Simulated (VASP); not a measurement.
# PrHRh3 (Cmmm) in VASP: single point with PBE

Aim: the single point of PrHRh3 with PBE.

Everything below comes from runs of VASP 6.6.1. Logs are shortened: lines on timing, memory, paths and dates and some standing lists are left out, and cuts for length are marked.

### Step 1. The cell of the first run

The typed cell holds 5 atoms: a = 3.524 Å, b = 3.524 Å, c = 6.139 Å, α = 90.00°, β = 90.00°, γ = 90.03°.

### Step 2. Single point, PBE

Contents of INCAR:

```
ALGO = Normal
EDIFF = 1E-6
ENCUT = 520
GGA = PE
ISIF = 2
ISMEAR = 0
LASPH = T
LCHARG = T
LELF = T
LREAL = F
LVHAR = T
LWAVE = F
NBANDS = 38
NELM = 100
PREC = Accurate
SIGMA = 0.2
```

Contents of KPOINTS:

```
k-points
0
Gamma
  5 5 3
```

Contents of POSCAR:

```
PrHRh3
1.0
    2.4914455056     -2.4925466221      0.0000000000
    2.4914455056      2.4925466221      0.0000000000
    0.0000000000      0.0000000000      6.1387526395
Pr H Rh
1 1 3
Direct
    0.5000000000      0.5000000000      0.5000000000
    0.0000000000      0.0000000000      0.5000000000
    0.5000000000      0.5000000000      0.0000000000
    0.0000000000      0.0000000000      0.7979224083
    0.0000000000      0.0000000000      0.2020775917
```

Potentials or basis: VASP PAW PBE potentials, release 64 (Pr, H, Rh_pv).

Started as:

```sh
cat potpaw_PBE.64/Pr/POTCAR potpaw_PBE.64/H/POTCAR potpaw_PBE.64/Rh_pv/POTCAR > POTCAR
mpirun -np 1 vasp_std > vasp.out
```

OUTCAR:

```text
EDIFF = 1E-6
   ENCUT = 520
   GGA = PE
   ISIF = 2
   ISMEAR = 0
   LASPH = T
   LREAL = F
   NELM = 100
   PREC = Accurate

 ion  position               nearest neighbor table
   1  0.500  0.500  0.500-   3 3.07   3 3.07   5 3.09   4 3.09   4 3.09   5 3.09   4 3.09   5 3.09
                             4 3.09   5 3.09
   2  0.000  0.000  0.500-   4 1.83   5 1.83
   3  0.500  0.500  0.000-   4 2.78   5 2.78   4 2.78   5 2.78   4 2.78   5 2.78   4 2.78   5 2.78
                             1 3.07   1 3.07
   4  0.000  0.000  0.798-   2 1.83   5 2.48   3 2.78   3 2.78   3 2.78   3 2.78   1 3.09   1 3.09
                             1 3.09   1 3.09
   5  0.000  0.000  0.202-   2 1.83   4 2.48   3 2.78   3 2.78   3 2.78   3 2.78   1 3.09   1 3.09
                             1 3.09   1 3.09

  LATTYP: Found a base centered orthorhombic cell.
 ALAT       =     4.9828910112
 B/A-ratio  =     1.0004419589
 C/A-ratio  =     1.2319660666

  Lattice vectors:

 A1 = (   2.4914455056,  -2.4925466221,   0.0000000000)
 A2 = (   2.4914455056,   2.4925466221,   0.0000000000)
 A3 = (   0.0000000000,   0.0000000000,   6.1387526395)

Analysis of symmetry for initial positions (statically):
=====================================================================
 Subroutine PRICEL returns:
 Original cell was already a primitive cell.

 Routine SETGRP: Setting up the symmetry group for a
 base centered orthorhombic supercell.

 Subroutine GETGRP returns: Found  8 space group operations
 (whereof  8 operations were pure point group operations)
 out of a pool of  8 trial point group operations.

The static configuration has the point symmetry D_2h.

Analysis of symmetry for dynamics (positions and initial velocities):
=====================================================================
 Subroutine PRICEL returns:
 Original cell was already a primitive cell.

 Routine SETGRP: Setting up the symmetry group for a
 base centered orthorhombic supercell.

 Subroutine GETGRP returns: Found  8 space group operations
 (whereof  8 operations were pure point group operations)
 out of a pool of  8 trial point group operations.

The dynamic configuration has the point symmetry D_2h.

 Subroutine INISYM returns: Found  8 space group operations
 (whereof  8 operations are pure point group operations),
 and found     1 'primitive' translations

[... 94 lines left out ...]
   LREAL  =      F    real-space projection
   EDIFFG = 0.1E-04   stopping-criterion for IOM
   NSW    =      0    number of steps for IOM
   IBRION =     -1    ionic relax: 0-MD 1-quasi-New 2-CG
   NFREE  =      0    steps in history (QN), initial steepest desc. (CG)
   ISIF   =      2    stress and relaxation
   ISYM   =      2    0-nonsym 1-usesym 2-fastsym
   POTIM  = 0.5000    time-step for ionic-motion
   TEBEG  =    0.0;   TEEND  =   0.0 temperature during run
   PSTRESS=    0.0 pullay stress
   NELECT =      59.0000    total number of electrons
   NUPDOWN=      -1.0000    fix difference up-down
   EMIN   =  10.00;   EMAX   =-10.00  energy-range for DOS
   EFERMI =   0.00;   METHOD = LEGACY
   ISMEAR =     0;   SIGMA  =   0.20  broadening in eV -4-tet -1-fermi 0-gaus
   EFERMI_NEDOS =   21; number of points for ismear=-14 and -15
   IALGO  =     38    algorithm
   IMIX   =      4    mixing-type and parameters
     AMIX     =   0.40;   BMIX     =  1.00
     AMIX_MAG =   1.60;   BMIX_MAG =  1.00
  volume/ion in A,a.u.               =      15.25       102.90
  Fermi-wavevector in a.u.,A,eV,Ry     =   1.502994  2.840247 30.735436  2.258991
  Thomas-Fermi vector in A             =   2.614162
   LORBIT       =      0    0 simple, 1 ext, 2 COOP (PROOUT), +10 PAW based schemes
   GGA     = PE    functional components
   LHFCALC =     F    Hartree Fock is set to
   AEXX    =    0.0000 exact exchange contribution
   IVDW    =     0    specifies the selected vdW correction
   LEPSILON=     F    determine dielectric tensor
   LRPA    =     F    only Hartree local field effects (RPA)
 non-spin polarized calculation
 Gauss-broadening in eV      SIGMA  =   0.20
  energy-cutoff  :      520.00
  volume of cell :       76.24
 maximum number of plane-waves:      2071
 NGX is ok and might be reduce to    28
   NGX = 13   NGY = 13   NGZ = 23

 number of electron      58.9999991 magnetization

 Free energy of the ion-electron system (eV)
  ---------------------------------------------------
  ext. energy  EPLUGINS =         0.00000000
  ---------------------------------------------------
  free energy    TOTEN  =       -31.65089580 eV

  energy without entropy =      -31.40493177  energy(sigma->0) =      -31.52791378

 E-fermi :   8.8116     XC(G=0): -12.3892

 val. band max:        8.8050499915   @ k =   0.2000  -0.0000   0.0000
 cond. band min:       8.8254067404   @ k =  -0.4000   0.4000   0.0000
 fundamental gap:      0.0203567489
 Fermi energy:         8.8115618306

 k-point     1 :       0.0000    0.0000    0.0000
  band No.  band energies     occupation
      1     -37.6088      2.00000
      2     -37.2399      2.00000
      3     -37.2219      2.00000
      4     -37.2211      2.00000
      5     -37.1466      2.00000
      6     -37.0959      2.00000
[... 727 lines left out ...]
     37       9.2885      0.00075
     38       9.7753      0.00000

------------------------ aborting loop because EDIFF is reached ----------------------------------------

  FORCE on cell =-STRESS in cart. coord.  units (eV):
  Direction    XX          YY          ZZ          XY          YZ          ZX
  --------------------------------------------------------------------------------------
  -------------------------------------------------------------------------------------
  Total       -2.6380352     -2.6677826     -2.5315927      0.0000000      0.0000000      0.0000000
  in kB      -55.4352951    -56.0604009    -53.1985273      0.0000000      0.0000000      0.0000000
  external PRESSURE =     -54.8980744 kB  Pullay stress =       0.0000000 kB

 VOLUME and BASIS-vectors are now :
 -----------------------------------------------------------------------------
  energy-cutoff  :      520.00
  volume of cell :       76.24
      direct lattice vectors                 reciprocal lattice vectors
     2.491445506 -2.492546622  0.000000000     0.200686709 -0.200598053  0.000000000
     2.491445506  2.492546622  0.000000000     0.200686709  0.200598053  0.000000000
     0.000000000  0.000000000  6.138752639     0.000000000  0.000000000  0.162899543

 POSITION                                       TOTAL-FORCE (eV/Angst)
 -----------------------------------------------------------------------------------
      2.49145      0.00000      3.06938         0.000000      0.000000     -0.000000
      0.00000      0.00000      3.06938         0.000000      0.000000     -0.000000
      2.49145      0.00000      0.00000         0.000000      0.000000     -0.000000
      0.00000      0.00000      4.89825         0.000000      0.000000     -0.622897
      0.00000      0.00000      1.24050        -0.000000      0.000000      0.622897
 -----------------------------------------------------------------------------------
    total drift:                                0.000000      0.000000     -0.000000

  FREE ENERGIE OF THE ION-ELECTRON SYSTEM (eV)
  ---------------------------------------------------
  free  energy   TOTEN  =       -31.6508957974 eV

  energy  without entropy=      -31.4049317703  energy(sigma->0) =      -31.52791378
```

OSZICAR:

```text
N       E                     dE             d eps       ncg     rms          rms(c)
DAV:   1     0.610814248788E+03    0.61081E+03   -0.32792E+04  2046   0.312E+03
DAV:   2     0.184751876105E+02   -0.59234E+03   -0.56228E+03  2042   0.620E+02
[... 13 lines left out ...]
DAV:  16    -0.316514456901E+02    0.36495E-03   -0.27814E-03  2342   0.486E-01    0.661E-01
DAV:  17    -0.316522983043E+02   -0.85261E-03   -0.43595E-03  2364   0.423E-01    0.748E-01
DAV:  18    -0.316512904334E+02    0.10079E-02   -0.87043E-04  2396   0.298E-01    0.403E-01
DAV:  19    -0.316508723563E+02    0.41808E-03   -0.11206E-03  2252   0.282E-01    0.277E-02
DAV:  20    -0.316508966181E+02   -0.24262E-04   -0.57301E-05  2150   0.643E-02    0.653E-02
DAV:  21    -0.316508957974E+02    0.82079E-06   -0.36179E-06  1122   0.192E-02
   1 F= -.31650896E+02 E0= -.31527914E+02  d E =-.245964E+00
```

Wall time 43 s (1 thread of Intel Xeon 6975P-C (Granite Rapids), shared host); peak memory 0.21 GiB.

Results:

```
Free energy   : -31.6509 eV
Pressure      : -5.5 GPa
Largest force : 0.623 eV/Å
```

Forces in eV/Å, atoms in the order of the input:
```
Pr   0.000  0.000  0.000
H    0.000  0.000  0.000
Rh   0.000  0.000  0.000
Rh   0.000  0.000 -0.623
Rh   0.000  0.000  0.623
```

Stress tensor (GPa, compression positive):
```
-5.54  0.00  0.00
 0.00 -5.61  0.00
 0.00  0.00 -5.32
```

Caveat: spin-orbit coupling is left out, which moves the levels of the heavy elements; without U or exact exchange the f levels are misplaced, which can close gaps and shift moments and volumes. Spin polarisation is off, so any magnetic state and its effect on volume and gap are missing.
